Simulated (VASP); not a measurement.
# Cr (Im-3m) in VASP: notebook

Cr is run at these levels: r2SCAN; tasks: relaxation of cell and atoms, single point.

All numbers are computed with VASP 6.6.1; they aren't measurements. Logs are shortened: lines on timing, memory, paths and dates and some standing lists are left out, and cuts for length are marked.

## (1) The cell of the first run

It takes space group Im-3m (No. 229, cubic). Conventional cell: a = 2.831 Å, b = 2.831 Å, c = 2.831 Å, α = 90.00°, β = 90.00°, γ = 90.00°. Cr (site symmetry m-3m) has 14 Cr at 2.45 to 2.83 Å within 3.2 Å.

## (2) Relaxation of cell and atoms, r2SCAN

Input file POSCAR:

```
Cr
1.0
   -1.4157396921      1.4157396921      1.4157396921
    1.4157396921     -1.4157396921      1.4157396921
    1.4157396921      1.4157396921     -1.4157396921
Cr
1
Direct
    0.0000000000      0.0000000000      0.0000000000
```

Input file INCAR.step1:

```
SYSTEM = Cr
ALGO = Normal ; EDIFF = 1E-5
EDIFFG = -0.005 ; ENCUT = 550
GGA = PE ; GGA_COMPAT = .False.
IBRION = 2 ; ISIF = 3
ISMEAR = 0 ; LASPH = .True.
LCHARG = .False. ; LREAL = .False.
LWAVE = .True. ; NELM = 120
NELMIN = 4 ; NSW = 100
PREC = Accurate ; SIGMA = 0.1
```

Input file INCAR.step2:

```
SYSTEM = Cr
ALGO = Normal ; EDIFF = 1E-7
EDIFFG = -0.005 ; ENCUT = 550
GGA_COMPAT = .False. ; IBRION = 2
ISIF = 3 ; ISMEAR = 0
ISTART = 1 ; LASPH = .True.
LCHARG = .False. ; LMIXTAU = .True.
LREAL = .False. ; LWAVE = .False.
METAGGA = R2SCAN ; NELM = 120
NELMIN = 4 ; NSW = 100
PREC = Accurate ; SIGMA = 0.1
```

Input file KPOINTS:

```
k-points
0
Gamma
  20 20 20
  0 0 0
```

Potentials or basis: VASP PAW PBE potentials, release 64 (Cr_pv).

The run is started by

```console
$ cat potpaw_PBE.64/Cr_pv/POTCAR > POTCAR
$ cp INCAR.step1 INCAR
$ mpirun -np 1 vasp_std > vasp.out
$ cp INCAR.step2 INCAR
$ mpirun -np 1 vasp_std > vasp.out
```

OUTCAR:

```text
SYSTEM = Cr
   EDIFF = 1E-7
   EDIFFG = -0.005
   ENCUT = 550
   IBRION = 2
   ISIF = 3
   ISMEAR = 0
   ISTART = 1
   LASPH = .True.
   LREAL = .False.
   METAGGA = R2SCAN
   NELM = 120
   NELMIN = 4
   NSW = 100
   PREC = Accurate

 ion  position               nearest neighbor table
   1  0.000  0.000  0.000-

  LATTYP: Found a body centered cubic cell.
 ALAT       =     2.8314793842

  Lattice vectors:

 A1 = (  -1.4157396921,   1.4157396921,   1.4157396921)
 A2 = (   1.4157396921,  -1.4157396921,   1.4157396921)
 A3 = (   1.4157396921,   1.4157396921,  -1.4157396921)

Analysis of symmetry for initial positions (statically):
=====================================================================
 Subroutine PRICEL returns:
 Original cell was already a primitive cell.

 Routine SETGRP: Setting up the symmetry group for a
 body centered cubic supercell.

 Subroutine GETGRP returns: Found 48 space group operations
 (whereof 48 operations were pure point group operations)
 out of a pool of 48 trial point group operations.

The static configuration has the point symmetry O_h .

Analysis of symmetry for dynamics (positions and initial velocities):
=====================================================================
 Subroutine PRICEL returns:
 Original cell was already a primitive cell.

 Routine SETGRP: Setting up the symmetry group for a
 body centered cubic supercell.

 Subroutine GETGRP returns: Found 48 space group operations
 (whereof 48 operations were pure point group operations)
 out of a pool of 48 trial point group operations.

The dynamic configuration has the point symmetry O_h .

 Subroutine INISYM returns: Found 48 space group operations
 (whereof 48 operations are pure point group operations),
 and found     1 'primitive' translations

----------------------------------------------------------------------------------------

                                     Primitive cell

  volume of cell :      11.3504

  direct lattice vectors                    reciprocal lattice vectors
    -1.415739692  1.415739692  1.415739692     0.000000000  0.353172269  0.353172269
     1.415739692 -1.415739692  1.415739692     0.353172269  0.000000000  0.353172269
     1.415739692  1.415739692 -1.415739692     0.353172269  0.353172269  0.000000000

  length of vectors
     2.452133077  2.452133077  2.452133077     0.499461013  0.499461013  0.499461013

  position of ions in fractional coordinates (direct lattice)
     0.000000000  0.000000000  0.000000000

  ion indices of the primitive-cell ions
   primitive index   ion index
                 1           1

----------------------------------------------------------------------------------------

 KPOINTS: k-points

Automatic generation of k-mesh.
 Grid dimensions read from file:
 generate k-points for:   20   20   20

 Generating k-lattice:

  Cartesian coordinates                     Fractional coordinates (reciprocal lattice)
     0.000000000  0.017658613  0.017658613     0.050000000  0.000000000  0.000000000
     0.017658613  0.000000000  0.017658613     0.000000000  0.050000000  0.000000000
     0.017658613  0.017658613  0.000000000     0.000000000  0.000000000  0.050000000

  Length of vectors
     0.024973051  0.024973051  0.024973051

  Shift w.r.t. Gamma in fractional coordinates (k-lattice)
     0.000000000  0.000000000  0.000000000

 Subroutine IBZKPT returns following result:
 ===========================================

 Found    256 irreducible k-points:

 Following reciprocal coordinates:
            Coordinates               Weight
  0.000000  0.000000  0.000000      1.000000
  0.050000  0.000000  0.000000     12.000000
  0.100000  0.000000  0.000000     12.000000
  0.150000  0.000000  0.000000     12.000000
  0.200000  0.000000  0.000000     12.000000
  0.250000  0.000000  0.000000     12.000000
[... 16 lines left out ...]
  0.200000  0.100000 -0.000000     48.000000
  0.250000  0.100000 -0.000000     48.000000
 [... further k-points ...]
   k-points           NKPTS =    256   k-points in BZ     NKDIM =    256   number of bands    NBANDS=     10
   number of dos      NEDOS =    301   number of ions     NIONS =      1
   total plane-waves  NPLWV =   8000
   dimension x,y,z NGX =    20 NGY =   20 NGZ =   20
   dimension x,y,z NGXF=    40 NGYF=   40 NGZF=   40
   ions per type =               1
   NGX,Y,Z   is equivalent  to a cutoff of  13.56, 13.56, 13.56 a.u.
   NGXF,Y,Z  is equivalent  to a cutoff of  27.12, 27.12, 27.12 a.u.
 SYSTEM =  Cr
   PREC   = accura    normal or accurate (medium, high low for compatibility)
   ISTART =      1    job   : 0-new  1-cont  2-samecut
   ICHARG =      0    charge: 1-file 2-atom 10-const
   ISPIN  =      1    spin polarized calculation?
   LNONCOLLINEAR =      F non collinear calculations
   LSORBIT =      F    spin-orbit coupling
   LASPH  =      T    aspherical Exc in radial PAW
   ENCUT  =  550.0 eV  40.42 Ry    6.36 a.u.   4.69  4.69  4.69*2*pi/ulx,y,z
   NELM   =    120;   NELMIN=  4; NELMDL=  0     # of ELM steps
   EDIFF  = 0.1E-06   stopping-criterion for ELM
   LREAL  =      F    real-space projection
   EDIFFG = -.5E-02   stopping-criterion for IOM
   NSW    =    100    number of steps for IOM
   IBRION =      2    ionic relax: 0-MD 1-quasi-New 2-CG
   NFREE  =      1    steps in history (QN), initial steepest desc. (CG)
   ISIF   =      3    stress and relaxation
   ISYM   =      2    0-nonsym 1-usesym 2-fastsym
   POTIM  = 0.5000    time-step for ionic-motion
   TEBEG  =    0.0;   TEEND  =   0.0 temperature during run
   PSTRESS=    0.0 pullay stress
   NELECT =      12.0000    total number of electrons
   NUPDOWN=      -1.0000    fix difference up-down
   EMIN   =  10.00;   EMAX   =-10.00  energy-range for DOS
   EFERMI =   0.00;   METHOD = LEGACY
   ISMEAR =     0;   SIGMA  =   0.10  broadening in eV -4-tet -1-fermi 0-gaus
   EFERMI_NEDOS =   21; number of points for ismear=-14 and -15
   IALGO  =     38    algorithm
   IMIX   =      4    mixing-type and parameters
     AMIX     =   0.40;   BMIX     =  1.00
     AMIX_MAG =   1.60;   BMIX_MAG =  1.00
  volume/ion in A,a.u.               =      11.35        76.60
  Fermi-wavevector in a.u.,A,eV,Ry     =   1.667753  3.151597 37.843265  2.781401
  Thomas-Fermi vector in A             =   2.753720
   LORBIT       =      0    0 simple, 1 ext, 2 COOP (PROOUT), +10 PAW based schemes
   METAGGA = R2SCAN    functional components
   LHFCALC =     F    Hartree Fock is set to
   AEXX    =    0.0000 exact exchange contribution
   IVDW    =     0    specifies the selected vdW correction
   LEPSILON=     F    determine dielectric tensor
   LRPA    =     F    only Hartree local field effects (RPA)
 conjugate gradient relaxation of ions
 non-spin polarized calculation
 Gauss-broadening in eV      SIGMA  =   0.10
  energy-cutoff  :      550.00
  volume of cell :       11.35
 maximum number of plane-waves:       370
   NGX =  9   NGY =  9   NGZ =  9

 number of electron      12.0000002 magnetization

 Free energy of the ion-electron system (eV)
  ---------------------------------------------------
  ext. energy  EPLUGINS =         0.00000000
  ---------------------------------------------------
  free energy    TOTEN  =       -14.80915954 eV

  energy without entropy =      -14.80606966  energy(sigma->0) =      -14.80761460

 E-fermi :  11.1873     XC(G=0): -15.1014

 val. band max:       11.1809146474   @ k =   0.1500   0.0500   0.0000
 cond. band min:      11.2116454548   @ k =  -0.1500   0.1500   0.1500
 fundamental gap:      0.0307308075
 Fermi energy:        11.1872806296

 k-point     1 :       0.0000    0.0000    0.0000
  band No.  band energies     occupation
      1     -33.1446      2.00000
      2     -33.1446      2.00000
      3     -33.1446      2.00000
      4       2.6842      2.00000
      5      10.1810      2.00000
      6      10.1810      2.00000
      7      10.1810      2.00000
      8      12.6014      0.00000
      9      12.6014      0.00000
     10      14.3778      0.00000

 k-point     2 :       0.0500    0.0000    0.0000
  band No.  band energies     occupation
      1     -33.1706      2.00000
      2     -33.1524      2.00000
      3     -33.1447      2.00000
      4       2.8012      2.00000
      5      10.1347      2.00000
      6      10.1731      2.00000
      7      10.2598      2.00000
      8      12.5477      0.00000
      9      12.6042      0.00000
     10      14.3775      0.00000

 k-point     3 :       0.1000    0.0000    0.0000
  band No.  band energies     occupation
      1     -33.2457      2.00000
      2     -33.1752      2.00000
      3     -33.1452      2.00000
      4       3.1443      2.00000
      5      10.0023      2.00000
      6      10.1400      2.00000
      7      10.4922      2.00000
      8      12.4134      0.00000
      9      12.6137      0.00000
     10      14.3768      0.00000

 k-point     4 :       0.1500    0.0000    0.0000
  band No.  band energies     occupation
      1     -33.3617      2.00000
      2     -33.2105      2.00000
      3     -33.1460      2.00000
      4       3.6879      2.00000
      5       9.8013      2.00000
      6      10.0609      2.00000
      7      10.8651      1.99999
      8      12.2681      0.00000
      9      12.6334      0.00000
     10      14.3756      0.00000
[... 222 lines left out ...]
 k-point    22 :       0.1500    0.1000   -0.0000
  band No.  band energies     occupation
      1     -33.5533      2.00000
      2     -33.2529      2.00000
      3     -33.1766      2.00000
      4       4.6795      2.00000
      5       9.5571      2.00000
      6       9.7055      2.00000
      7      11.6613      0.00000
      8      12.0523      0.00000
      9      12.7711      0.00000
     10      14.3740      0.00000

 k-point    23 :       0.2000    0.1000   -0.0000
  band No.  band energies     occupation
      1     -33.6923      2.00000
      2     -33.3070      2.00000
      3     -33.1805      2.00000
      4       5.4240      2.00000
      5       9.2991      2.00000
      6       9.5793      2.00000
      7      12.0417      0.00000
      8      12.2769      0.00000
      9      12.8528      0.00000
     10      14.3728      0.00000

 k-point    24 :       0.2500    0.1000   -0.0000
  band No.  band energies     occupation
      1     -33.8284      2.00000
      2     -33.3631      2.00000
      3     -33.1831      2.00000
      4       6.0933      2.00000
      5       9.0518      2.00000
      6       9.6024      2.00000
      7      12.1256      0.00000
      8      12.8244      0.00000
      9      13.0511      0.00000
     10      14.3720      0.00000

 [... further k-points ...]
[... 5 lines left out ...]
  --------------------------------------------------------------------------------------
  -------------------------------------------------------------------------------------
  Total       -0.0025759     -0.0025759     -0.0025759      0.0000000      0.0000000      0.0000000
  in kB       -0.3636092     -0.3636092     -0.3636092      0.0000000      0.0000000      0.0000000
  external PRESSURE =      -0.3636092 kB  Pullay stress =       0.0000000 kB

 VOLUME and BASIS-vectors are now :
 -----------------------------------------------------------------------------
  energy-cutoff  :      550.00
  volume of cell :       11.35
      direct lattice vectors                 reciprocal lattice vectors
    -1.415739692  1.415739692  1.415739692     0.000000000  0.353172269  0.353172269
     1.415739692 -1.415739692  1.415739692     0.353172269  0.000000000  0.353172269
     1.415739692  1.415739692 -1.415739692     0.353172269  0.353172269  0.000000000

 POSITION                                       TOTAL-FORCE (eV/Angst)
 -----------------------------------------------------------------------------------
      0.00000      0.00000      0.00000        -0.000000     -0.000000     -0.000000
 -----------------------------------------------------------------------------------
    total drift:                                0.000000     -0.000000      0.000000

  FREE ENERGIE OF THE ION-ELECTRON SYSTEM (eV)
  ---------------------------------------------------
  free  energy   TOTEN  =       -14.8091595416 eV

  energy  without entropy=      -14.8060696569  energy(sigma->0) =      -14.80761460

 reached required accuracy - stopping structural energy minimisation
```

Wall time 2.9 min (1 thread of Intel Xeon 8481C, shared host); peak memory 0.16 GiB.

Results:

```
Free energy             : -14.8092 eV
Pressure after relaxing : 0.0 GPa
Band gap on the k mesh  : zero (bands 6 and 7 overlap by 3.54 eV)
```

Final structure:
```
CELL_PARAMETERS angstrom
-1.41574 1.41574 1.41574
1.41574 -1.41574 1.41574
1.41574 1.41574 -1.41574
ATOMIC_POSITIONS crystal
Cr 0.00000 0.00000 0.00000
```

Levels at points of the mesh, in eV from the Fermi level:
```
           k point  band 3  band 4  band 5  band 6  band 7  band 8  band 9  band 10
(0.00, 0.00, 0.00)  -44.33   -8.50   -1.01   -1.01   -1.01    1.41    1.41     3.19
(0.50, 0.00, 0.00)  -44.34   -4.77   -2.67    0.97    1.33    1.78    2.95     3.13
(0.50, 0.50, 0.50)  -45.02   -4.53   -4.53    2.54    2.54    2.54    3.12    11.13
```

Caveat: the PAW data sets were made with another functional, which shifts forces and pressure a little; the run has no spin polarisation. Spin polarisation is off, so any magnetic state and its effect on volume and gap are missing.

(Part 1 of 2 ends here.)

The gap in the log of VASP goes by the Fermi energy; the results here count the filled bands.